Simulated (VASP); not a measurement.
# PbF2 in VASP: notebook

The runs below take PbF2 through single point, with PBE, r2SCAN.

All numbers are computed with VASP 6.6.1; they aren't measurements. Logs are shortened: lines on timing, memory, paths and dates and some standing lists are left out, and cuts for length are marked.

## 1. The cell of the first run

The structure is cubic, space group Fm-3m (No. 225). The conventional cell has a = 5.892 Å, b = 5.892 Å, c = 5.892 Å, α = 90.00°, β = 90.00°, γ = 90.00°. Within 3.4 Å of Pb (site symmetry m-3m) lie 8 F at 2.55 Å. F (site symmetry -43m) has 4 Pb at 2.55 Å and 6 F at 2.95 Å within 3.4 Å.

## 2. Single point, PBE

INCAR reads:

```
SYSTEM = PbF2
  ALGO = Normal
  EDIFF = 1E-6
  ENCUT = 600
  GGA = PE
  GGA_COMPAT = .FALSE.
  ISIF = 2
  ISMEAR = -1
  LASPH = .TRUE.
  LCHARG = .TRUE.
  LELF = .TRUE.
  LREAL = .FALSE.
  LVHAR = .TRUE.
  LWAVE = .FALSE.
  NBANDS = 21
  NELM = 120
  PREC = Accurate
  SIGMA = 0.02
```

KPOINTS reads:

```
k-points
0
G
  8 8 8
  0 0 0
```

POSCAR reads:

```
PbF2
1.0
    0.0000000000      2.9458082836      2.9458082836
    2.9458082836      0.0000000000      2.9458082836
    2.9458082836      2.9458082836      0.0000000000
Pb F
1 2
Direct
    0.0000000000      0.0000000000      0.0000000000
    0.2500000000      0.2500000000      0.2500000000
    0.7500000000      0.7500000000      0.7500000000
```

Potentials or basis: VASP PAW PBE potentials, release 64 (Pb_d, F).

The run is started by

```sh
cat potpaw_PBE.64/Pb_d/POTCAR potpaw_PBE.64/F/POTCAR > POTCAR
mpirun -np 1 vasp_std > vasp.out
```

OUTCAR:

```text
SYSTEM = PbF2
   EDIFF = 1E-6
   ENCUT = 600
   GGA = PE
   ISIF = 2
   ISMEAR = -1
   LASPH = .TRUE.
   LREAL = .FALSE.
   NELM = 120
   PREC = Accurate

 ion  position               nearest neighbor table
   1  0.000  0.000  0.000-   3 2.55   3 2.55   3 2.55   2 2.55   3 2.55   2 2.55   2 2.55   2 2.55

   2  0.250  0.250  0.250-   1 2.55   1 2.55   1 2.55   1 2.55
   3  0.750  0.750  0.750-   1 2.55   1 2.55   1 2.55   1 2.55

  LATTYP: Found a face centered cubic cell.
 ALAT       =     5.8916165672

  Lattice vectors:

 A1 = (   0.0000000000,   2.9458082836,   2.9458082836)
 A2 = (   2.9458082836,   0.0000000000,   2.9458082836)
 A3 = (   2.9458082836,   2.9458082836,   0.0000000000)

Analysis of symmetry for initial positions (statically):
=====================================================================
 Subroutine PRICEL returns:
 Original cell was already a primitive cell.

 Routine SETGRP: Setting up the symmetry group for a
 face centered cubic supercell.

 Subroutine GETGRP returns: Found 48 space group operations
 (whereof 48 operations were pure point group operations)
 out of a pool of 48 trial point group operations.

The static configuration has the point symmetry O_h .

Analysis of symmetry for dynamics (positions and initial velocities):
=====================================================================
 Subroutine PRICEL returns:
 Original cell was already a primitive cell.

 Routine SETGRP: Setting up the symmetry group for a
 face centered cubic supercell.

 Subroutine GETGRP returns: Found 48 space group operations
 (whereof 48 operations were pure point group operations)
 out of a pool of 48 trial point group operations.

The dynamic configuration has the point symmetry O_h .

 Subroutine INISYM returns: Found 48 space group operations
 (whereof 48 operations are pure point group operations),
 and found     1 'primitive' translations

----------------------------------------------------------------------------------------

                                     Primitive cell

  volume of cell :      51.1262

  direct lattice vectors                    reciprocal lattice vectors
     0.000000000  2.945808284  2.945808284    -0.169732702  0.169732702  0.169732702
     2.945808284  0.000000000  2.945808284     0.169732702 -0.169732702  0.169732702
     2.945808284  2.945808284  0.000000000     0.169732702  0.169732702 -0.169732702

  length of vectors
     4.166002027  4.166002027  4.166002027     0.293985664  0.293985664  0.293985664

  position of ions in fractional coordinates (direct lattice)
     0.000000000  0.000000000  0.000000000
     0.250000000  0.250000000  0.250000000
     0.750000000  0.750000000  0.750000000

  ion indices of the primitive-cell ions
   primitive index   ion index
                 1           1
                 2           2
                 3           3

----------------------------------------------------------------------------------------

 KPOINTS: k-points

Automatic generation of k-mesh.
 Grid dimensions read from file:
 generate k-points for:    8    8    8

 Generating k-lattice:

  Cartesian coordinates                     Fractional coordinates (reciprocal lattice)
    -0.021216588  0.021216588  0.021216588     0.125000000  0.000000000  0.000000000
     0.021216588 -0.021216588  0.021216588     0.000000000  0.125000000  0.000000000
     0.021216588  0.021216588 -0.021216588     0.000000000  0.000000000  0.125000000

  Length of vectors
     0.036748208  0.036748208  0.036748208

  Shift w.r.t. Gamma in fractional coordinates (k-lattice)
     0.000000000  0.000000000  0.000000000

 Subroutine IBZKPT returns following result:
 ===========================================

 Found     29 irreducible k-points:

 Following reciprocal coordinates:
            Coordinates               Weight
  0.000000  0.000000  0.000000      1.000000
  0.125000  0.000000  0.000000      8.000000
  0.250000  0.000000  0.000000      8.000000
  0.375000  0.000000  0.000000      8.000000
  0.500000  0.000000  0.000000      4.000000
  0.125000  0.125000  0.000000      6.000000
[... 16 lines left out ...]
  0.500000  0.250000  0.125000     48.000000
 -0.375000  0.250000  0.125000     24.000000
 [... further k-points ...]
   k-points           NKPTS =     29   k-points in BZ     NKDIM =     29   number of bands    NBANDS=     21
   number of dos      NEDOS =    301   number of ions     NIONS =      3
   total plane-waves  NPLWV =  46656
   dimension x,y,z NGX =    36 NGY =   36 NGZ =   36
   dimension x,y,z NGXF=    72 NGYF=   72 NGZF=   72
   ions per type =               1   2
   NGX,Y,Z   is equivalent  to a cutoff of  14.37, 14.37, 14.37 a.u.
   NGXF,Y,Z  is equivalent  to a cutoff of  28.73, 28.73, 28.73 a.u.
 SYSTEM =  PbF2
   PREC   = accura    normal or accurate (medium, high low for compatibility)
   ISTART =      0    job   : 0-new  1-cont  2-samecut
   ICHARG =      2    charge: 1-file 2-atom 10-const
   ISPIN  =      1    spin polarized calculation?
   LNONCOLLINEAR =      F non collinear calculations
   LSORBIT =      F    spin-orbit coupling
   LASPH  =      T    aspherical Exc in radial PAW
   ENCUT  =  600.0 eV  44.10 Ry    6.64 a.u.   8.32  8.32  8.32*2*pi/ulx,y,z
   NELM   =    120;   NELMIN=  2; NELMDL= -5     # of ELM steps
   EDIFF  = 0.1E-05   stopping-criterion for ELM
   LREAL  =      F    real-space projection
   EDIFFG = 0.1E-04   stopping-criterion for IOM
   NSW    =      0    number of steps for IOM
   IBRION =     -1    ionic relax: 0-MD 1-quasi-New 2-CG
   NFREE  =      0    steps in history (QN), initial steepest desc. (CG)
   ISIF   =      2    stress and relaxation
   ISYM   =      2    0-nonsym 1-usesym 2-fastsym
   POTIM  = 0.5000    time-step for ionic-motion
   TEBEG  =    0.0;   TEEND  =   0.0 temperature during run
   PSTRESS=    0.0 pullay stress
   NELECT =      28.0000    total number of electrons
   NUPDOWN=      -1.0000    fix difference up-down
   EMIN   =  10.00;   EMAX   =-10.00  energy-range for DOS
   EFERMI =   0.00;   METHOD = LEGACY
   ISMEAR =    -1;   SIGMA  =   0.02  broadening in eV -4-tet -1-fermi 0-gaus
   EFERMI_NEDOS =   21; number of points for ismear=-14 and -15
   IALGO  =     38    algorithm
   IMIX   =      4    mixing-type and parameters
     AMIX     =   0.40;   BMIX     =  1.00
     AMIX_MAG =   1.60;   BMIX_MAG =  1.00
  volume/ion in A,a.u.               =      17.04       115.01
  Fermi-wavevector in a.u.,A,eV,Ry     =   1.339408  2.531115 24.409055  1.794015
  Thomas-Fermi vector in A             =   2.467803
   LORBIT       =      0    0 simple, 1 ext, 2 COOP (PROOUT), +10 PAW based schemes
   GGA     = PE    functional components
   LHFCALC =     F    Hartree Fock is set to
   AEXX    =    0.0000 exact exchange contribution
   IVDW    =     0    specifies the selected vdW correction
   LEPSILON=     F    determine dielectric tensor
   LRPA    =     F    only Hartree local field effects (RPA)
 non-spin polarized calculation
  energy-cutoff  :      600.00
  volume of cell :       51.13
 maximum number of plane-waves:      1727
 NGX is ok and might be reduce to    36

 number of electron      28.0000010 magnetization

 Free energy of the ion-electron system (eV)
  ---------------------------------------------------
  ext. energy  EPLUGINS =         0.00000000
  ---------------------------------------------------
  free energy    TOTEN  =       -14.31705586 eV

  energy without entropy =      -14.31705586  energy(sigma->0) =      -14.31705586

 E-fermi :   2.5938     XC(G=0):  -9.4969

 val. band max:        2.1155653872   @ k =  -0.2500   0.5000   0.2500
 cond. band min:       6.5283843961   @ k =   0.5000   0.5000   0.0000
 fundamental gap:      4.4128190089
 Fermi energy:         2.5938490631

 k-point     1 :       0.0000    0.0000    0.0000
  band No.  band energies     occupation
      1     -19.1344      2.00000
      2     -18.4823      2.00000
      3     -12.3459      2.00000
      4     -12.3459      2.00000
      5     -12.3459      2.00000
      6     -12.2811      2.00000
[... 13 lines left out ...]
     20      17.3024      0.00000
     21      19.7427      0.00000

 k-point     2 :       0.1250    0.0000    0.0000
  band No.  band energies     occupation
      1     -19.1029      2.00000
      2     -18.5112      2.00000
      3     -12.3391      2.00000
      4     -12.3391      2.00000
      5     -12.3113      2.00000
      6     -12.2811      2.00000
[... 13 lines left out ...]
     20      16.8776      0.00000
     21      19.1140      0.00000

 k-point     3 :       0.2500    0.0000    0.0000
  band No.  band energies     occupation
      1     -19.0198      2.00000
      2     -18.5857      2.00000
      3     -12.3283      2.00000
      4     -12.3283      2.00000
      5     -12.2753      2.00000
      6     -12.2753      2.00000
[... 13 lines left out ...]
     20      16.3051      0.00000
     21      17.8769      0.00000

 k-point     4 :       0.3750    0.0000    0.0000
  band No.  band energies     occupation
      1     -18.9132      2.00000
      2     -18.6811      2.00000
      3     -12.3262      2.00000
      4     -12.3262      2.00000
      5     -12.2605      2.00000
      6     -12.2605      2.00000
[... 13 lines left out ...]
     20      15.9839      0.00000
     21      16.8561      0.00000

 k-point     5 :       0.5000    0.0000    0.0000
  band No.  band energies     occupation
      1     -18.8331      2.00000
      2     -18.7556      2.00000
      3     -12.3271      2.00000
      4     -12.3271      2.00000
      5     -12.2525      2.00000
      6     -12.2525      2.00000
[... 13 lines left out ...]
     20      15.8943      0.00000
     21      16.4690      0.00000

 k-point     6 :       0.1250    0.1250    0.0000
  band No.  band energies     occupation
      1     -19.0929      2.00000
      2     -18.5200      2.00000
      3     -12.3324      2.00000
      4     -12.3324      2.00000
      5     -12.3072      2.00000
      6     -12.2863      2.00000
[... 13 lines left out ...]
     20      17.4430      0.00000
     21      19.1453      0.00000

 k-point     7 :       0.2500    0.1250    0.0000
  band No.  band energies     occupation
      1     -19.0288      2.00000
      2     -18.5768      2.00000
      3     -12.3192      2.00000
      4     -12.3191      2.00000
      5     -12.2878      2.00000
      6     -12.2712      2.00000
[... 13 lines left out ...]
     20      17.1504      0.00000
     21      18.6811      0.00000
[... 291 lines left out ...]
      1     -18.8051      2.00000
      2     -18.7656      2.00000
      3     -12.3087      2.00000
      4     -12.2673      2.00000
      5     -12.2630      2.00000
      6     -12.2054      2.00000
[... 13 lines left out ...]
     20      17.6737      0.00000
     21      18.9134      0.00000

 k-point    21 :       0.5000    0.5000    0.0000
  band No.  band energies     occupation
      1     -18.8401      2.00000
      2     -18.7283      2.00000
      3     -12.3209      2.00000
      4     -12.2552      2.00000
      5     -12.2505      2.00000
      6     -12.2505      2.00000
[... 13 lines left out ...]
     20      18.7999      0.00000
     21      19.4696      0.00000

 k-point    22 :       0.3750    0.2500    0.1250
  band No.  band energies     occupation
      1     -18.9612      2.00000
      2     -18.6348      2.00000
      3     -12.3057      2.00000
      4     -12.3031      2.00000
      5     -12.2878      2.00000
      6     -12.2570      2.00000
[... 13 lines left out ...]
     20      17.5493      0.00000
     21      18.3757      0.00000

 k-point    23 :       0.5000    0.2500    0.1250
  band No.  band energies     occupation
      1     -18.8762      2.00000
      2     -18.7083      2.00000
      3     -12.3049      2.00000
      4     -12.2971      2.00000
      5     -12.2698      2.00000
      6     -12.2346      2.00000
[... 13 lines left out ...]
     20      18.1081      0.00000
     21      18.6314      0.00000

 k-point    24 :      -0.3750    0.2500    0.1250
  band No.  band energies     occupation
      1     -18.8089      2.00000
      2     -18.7701      2.00000
      3     -12.3049      2.00000
      4     -12.2984      2.00000
      5     -12.2571      2.00000
      6     -12.2255      2.00000
[... 13 lines left out ...]
     20      18.3268      0.00000
     21      18.7459      0.00000

 [... further k-points ...]

------------------------ aborting loop because EDIFF is reached ----------------------------------------

  FORCE on cell =-STRESS in cart. coord.  units (eV):
  Direction    XX          YY          ZZ          XY          YZ          ZX
  --------------------------------------------------------------------------------------
  -------------------------------------------------------------------------------------
  Total        1.2550202      1.2550202      1.2550202      0.0000000     -0.0000000      0.0000000
  in kB       39.3294491     39.3294491     39.3294491      0.0000000     -0.0000000      0.0000000
  external PRESSURE =      39.3294491 kB  Pullay stress =       0.0000000 kB

 VOLUME and BASIS-vectors are now :
 -----------------------------------------------------------------------------
  energy-cutoff  :      600.00
  volume of cell :       51.13
      direct lattice vectors                 reciprocal lattice vectors
     0.000000000  2.945808284  2.945808284    -0.169732702  0.169732702  0.169732702
     2.945808284  0.000000000  2.945808284     0.169732702 -0.169732702  0.169732702
     2.945808284  2.945808284  0.000000000     0.169732702  0.169732702 -0.169732702

 POSITION                                       TOTAL-FORCE (eV/Angst)
 -----------------------------------------------------------------------------------
      0.00000      0.00000      0.00000         0.000000     -0.000000     -0.000000
      1.47290      1.47290      1.47290         0.000000      0.000000      0.000000
      4.41871      4.41871      4.41871        -0.000000     -0.000000     -0.000000
 -----------------------------------------------------------------------------------
    total drift:                                0.000000      0.000000      0.000000

  FREE ENERGIE OF THE ION-ELECTRON SYSTEM (eV)
  ---------------------------------------------------
  free  energy   TOTEN  =       -14.3170558581 eV

  energy  without entropy=      -14.3170558581  energy(sigma->0) =      -14.31705586
```

It took 44 s on 1 thread of Oxide Virtual Turin-like, shared host; peak memory 0.18 GiB.

Results:

- Free energy: -14.3171 eV
- Pressure: 3.9 GPa
- Band gap on the k mesh: 4.41 eV (least direct gap 4.56 eV)

Caveat: the cell stands under pressure; spin-orbit coupling is left out, which moves the levels of the heavy elements. A hybrid or GW would open this gap; PBE tends to underestimate it.

(Continued in part 2 of 4.)
